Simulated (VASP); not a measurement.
Set up this calculation in VASP 6.6.1, as the native input.

```yaml
Task: single point
Functional: LDA
Potentials_or_basis: VASP PAW LDA potentials, release 64 (Ta_pv)
Cutoff: 500 eV
k_mesh: 19 × 19 × 19
Occupations: fermi-dirac, width 0.08 eV
Spin: no spin polarisation
Dipole_correction: no
Further_INCAR_settings: ALGO = Normal; EDIFF = 1e-06; NBANDS = 12
```

The structure of Ta lies in POSCAR:

```
Ta
1.0
    0.0000000000      1.7351601218      1.7351601218
    1.7351601218      0.0000000000      1.7351601218
    1.7351601218      1.7351601218      0.0000000000
Ta
1
Direct
    0.0000000000      0.0000000000      0.0000000000
```

This isn't the form of Ta at room conditions, which is bcc.

These files were run (other wordings do the same):

INCAR

```
PREC = Accurate
ENCUT = 500
EDIFF = 1E-6
ISMEAR = -1
SIGMA = 0.08
LREAL = F
LASPH = T
NELM = 120
ALGO = Normal
ISIF = 2
LWAVE = F
LCHARG = F
NBANDS = 12
GGA_COMPAT = F
```

KPOINTS

```
Automatic mesh
0
Gamma
  19 19 19
```

Potentials or basis: VASP PAW LDA potentials, release 64 (Ta_pv).

Launch:

```sh
$ cat potpaw_LDA.64/Ta_pv/POTCAR > POTCAR
$ mpirun -np 1 vasp_std > vasp.out
```

Results of the run:

The pressure is 297.8 GPa and the band gap on the k mesh is zero (an odd number of electrons rules out a gap without spin polarisation).

Caveat: the cell stands under pressure; spin-orbit coupling is left out, which moves the levels of the heavy elements.

Run time: 21 s on 1 thread of Intel Xeon 8481C, with other jobs on the host, peak memory 0.13 GiB.
